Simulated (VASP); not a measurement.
A run of VASP 6.6.1 is set up as follows.

POSCAR

```
PbSe
1.0
    5.1741302537      0.0000000000      0.0000000000
   -2.5870651268      4.4809282423      0.0000000000
    0.0000000000      0.0000000000      6.2132838629
Pb Se
2 2
Direct
    0.3333333333      0.6666666667      0.2500000000
    0.6666666667      0.3333333333      0.7500000000
    0.6666666667      0.3333333333      0.2500000000
    0.3333333333      0.6666666667      0.7500000000
```

The input INCAR.step1:

```
PREC = Accurate
ENCUT = 520
EDIFF = 1E-5
ISMEAR = 0
SIGMA = 0.01
LREAL = False
LASPH = True
NELM = 100
ALGO = Normal
ISIF = 2
LWAVE = True
GGA = PE
NBANDS = 28
KPAR = 4
```

File INCAR.step2:

```
PREC = Accurate
ENCUT = 520
EDIFF = 1E-6
ISMEAR = 0
SIGMA = 0.01
LREAL = False
LASPH = True
NELM = 100
ALGO = Normal
ISIF = 2
LWAVE = False
LCHARG = True
GGA = PE
LHFCALC = True
AEXX = 0.15
PRECFOCK = Normal
LVHAR = True
ISTART = 1
NBANDS = 28
KPAR = 4
```

The input KPOINTS:

```
Automatic mesh
0
Gamma
  6 6 2
```

Potentials or basis: VASP PAW PBE potentials, release 64 (Pb_d, Se).

Command:

```sh
$ cat potpaw_PBE.64/Pb_d/POTCAR potpaw_PBE.64/Se/POTCAR > POTCAR
$ cp INCAR.step1 INCAR
$ mpirun -np 4 vasp_std > vasp.out
$ cp INCAR.step2 INCAR
$ mpirun -np 4 vasp_std > vasp.out
```

(1) Predict the band gap on the k mesh.

(2) Estimate the pressure.

Results:

(1) 1.84 eV.

(2) 0.9 GPa.

Caveat: the k points lie up to 0.51 Å⁻¹ apart; the PAW data sets were made with another functional, which shifts forces and pressure a little; spin-orbit coupling is left out, which moves the levels of the heavy elements.

Cost: the VASP run behind this (4 atoms in its input) took 27 min of wall time on 4 MPI ranks of Intel Xeon Platinum 8488C (Sapphire Rapids). The host was shared, so the time is rough.
